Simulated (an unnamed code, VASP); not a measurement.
One calculation of Mg5ZnO6, two programs

Contents of POSCAR:

```
Mg5ZnO6
1.0
    3.0186229121      0.0000000000      0.0000000000
    0.0000000000      3.0186229121      0.0000000000
    0.0000000000      0.0000000000     12.7992760565
Mg Zn O
5 1 6
Direct
    0.0000000000      0.0000000000      0.6655847162
    0.5000000000      0.5000000000      0.5000000000
    0.0000000000      0.0000000000      0.3344152838
    0.5000000000      0.5000000000      0.1668094998
    0.5000000000      0.5000000000      0.8331905002
    0.0000000000      0.0000000000      0.0000000000
    0.0000000000      0.0000000000      0.5000000000
    0.5000000000      0.5000000000      0.3340229278
    0.0000000000      0.0000000000      0.1690970157
    0.5000000000      0.5000000000      0.0000000000
    0.0000000000      0.0000000000      0.8309029843
    0.5000000000      0.5000000000      0.6659770722
```

INCAR.step1

```
SYSTEM = Mg5ZnO6
PREC = Accurate ; ENCUT = 520
ISMEAR = 0 ; SIGMA = 0.02
LREAL = .FALSE. ; LASPH = .TRUE.
NELM = 60 ; NBANDS = 41
GGA = PE ; ALGO = Normal
EDIFF = 1E-4 ; LWAVE = .TRUE.
LCHARG = .FALSE.
```

File INCAR.step2:

```
SYSTEM = Mg5ZnO6
PREC = Accurate ; ENCUT = 520
EDIFF = 1E-6 ; ISMEAR = 0
SIGMA = 0.02 ; LREAL = .FALSE.
LASPH = .TRUE. ; NELM = 60
ALGO = Normal ; ISIF = 2
LWAVE = .FALSE. ; LCHARG = .FALSE.
METAGGA = R2SCAN ; LMIXTAU = .TRUE.
NBANDS = 41 ; ISTART = 1
```

Contents of KPOINTS:

```
Automatic mesh
0
G
  8 8 2
  0 0 0
```

Input for the unnamed code:

```yaml
crystal:
  lattice:
    - [3.0186229121, 0.0, 0.0]
    - [0.0, 3.0186229121, 0.0]
    - [0.0, 0.0, 12.7992760565]
  atoms:
    - { symbol: Mg, position: [0.0, 0.0, 0.6655847162] }
    - { symbol: Mg, position: [0.5, 0.5, 0.5] }
    - { symbol: Mg, position: [0.0, 0.0, 0.3344152838] }
    - { symbol: Mg, position: [0.5, 0.5, 0.1668094998] }
    - { symbol: Mg, position: [0.5, 0.5, 0.8331905002] }
    - { symbol: Zn, position: [0.0, 0.0, 0.0] }
    - { symbol: O, position: [0.0, 0.0, 0.5] }
    - { symbol: O, position: [0.5, 0.5, 0.3340229278] }
    - { symbol: O, position: [0.0, 0.0, 0.1690970157] }
    - { symbol: O, position: [0.5, 0.5, 0.0] }
    - { symbol: O, position: [0.0, 0.0, 0.8309029843] }
    - { symbol: O, position: [0.5, 0.5, 0.6659770722] }
basis:
  ecutwfc: 500
kpoints:
  mp_grid: { grid: [8, 8, 2] }
  band_path:
    path:
      - [[0.0, 0.0, 0.0], [0.0, 0.5, 0.0], [0.5, 0.5, 0.0], [0.0, 0.0, 0.0], [0.0, 0.0, 0.5], [0.0, 0.5, 0.5], [0.5, 0.5, 0.5], [0.0, 0.0, 0.5]]
      - [[0.0, 0.5, 0.0], [0.0, 0.5, 0.5]]
      - [[0.5, 0.5, 0.0], [0.5, 0.5, 0.5]]
    npoints: 10
hamiltonian:
  xc: r2scan
scf:
  occupations: { method: gaussian, width: 0.02 }
  n_extra_bands: 30
output:
  forces: true
  stress: true
  eigenvalues: true
  populations: true
  dos: { projected: true, de: 0.02, nscf_kmesh: { grid: [12, 12, 3] } }
  bader: false
  write_density: true
  write_potential: true
  elf: true
  volumetric_format: npy
```

Alike in both runs: task single point; functional r2SCAN; k mesh 8 × 8 × 2; occupations gaussian, width 0.02 eV; no spin polarisation.

```csv
,VASP,unnamed code
version,VASP 6.6.1,unnamed code
potentials or method,"VASP PAW PBE potentials, release 64 (Mg, Zn, O)","scalar-relativistic, plane waves, PAW"
plane-wave cutoff (eV),520,500
valence electrons in the cell,58,98
```

|  | VASP | unnamed code | unnamed code less VASP |
| --- | --- | --- | --- |
| gap on the k mesh at the Fermi level (eV) | 3.34 | 3.37 | +0.025 |
| least direct gap on the mesh (eV) | 4.18 | 4.19 | +0.013 |
| pressure (GPa) | -6.5 | -5.8 | +0.71 |
| rms of the force components (eV/Å) | 0.011 | 0.021 | +0.0099 |

VASP's potentials were made for PBE, not for r2SCAN. Atom by atom the forces differ by 0.012 eV/Å (rms over components). VASP's potentials hold 58 valence electrons a cell and the unnamed code's 98, so a difference there can come from the potentials and not from the codes.

Run times:

- unnamed code: 166 s of wall time on 1 thread of an Intel Xeon at 2.5 GHz (Skylake/Cascade Lake), started by `dft run input.yaml --threads 1 --pin off --max-ram 2560MiB --backend cpu --events-out ev --progress --plain --runs-dir out`.

Each time is that of a single run on a host shared with other jobs, which can slow it. A time includes anything else that the run computed. The unnamed code was a development build.
